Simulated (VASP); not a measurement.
Wanted: the native input for a VASP 6.6.1 run.

- Task: single point
- Functional: PBE
- Potentials or basis: VASP PAW PBE potentials, release 64 (B, As)
- Cutoff: 500 eV
- k mesh: 6 × 6 × 6
- Occupations: methfessel-paxton, width 0.18 eV
- Spin: no spin polarisation
- Dipole correction: no
- Further INCAR settings: ALGO = Normal; EDIFF = 1e-06; NBANDS = 11

The structure of BAs lies in POSCAR:

```
BAs
1.0
    0.0000000000      2.3918698977      2.3918698977
    2.3918698977      0.0000000000      2.3918698977
    2.3918698977      2.3918698977      0.0000000000
B As
1 1
Direct
    0.0000000000      0.0000000000      0.0000000000
    0.2500000000      0.2500000000      0.2500000000
```

One way to write it, as run:

INCAR

```
ALGO = Normal
EDIFF = 1E-6
ENCUT = 500
GGA = PE
GGA_COMPAT = False
ISIF = 2
ISMEAR = 1
LASPH = True
LCHARG = False
LREAL = False
LWAVE = False
NBANDS = 11
NELM = 120
PREC = Accurate
SIGMA = 0.18
```

KPOINTS

```
k-points
0
Gamma
  6 6 6
```

Potentials or basis: VASP PAW PBE potentials, release 64 (B, As).

Launch:

```console
$ cat potpaw_PBE.64/B/POTCAR potpaw_PBE.64/As/POTCAR > POTCAR
$ mpirun -np 1 vasp_std > vasp.out
```

Results of the run:

```
Pressure               : 2.9 GPa
Band gap on the k mesh : 1.28 eV (least direct gap 3.27 eV)
```

Run time: 6.8 s on 1 thread of Intel(R) Xeon(R) Processor (Emerald Rapids), with other jobs on the host, peak memory 0.15 GiB.
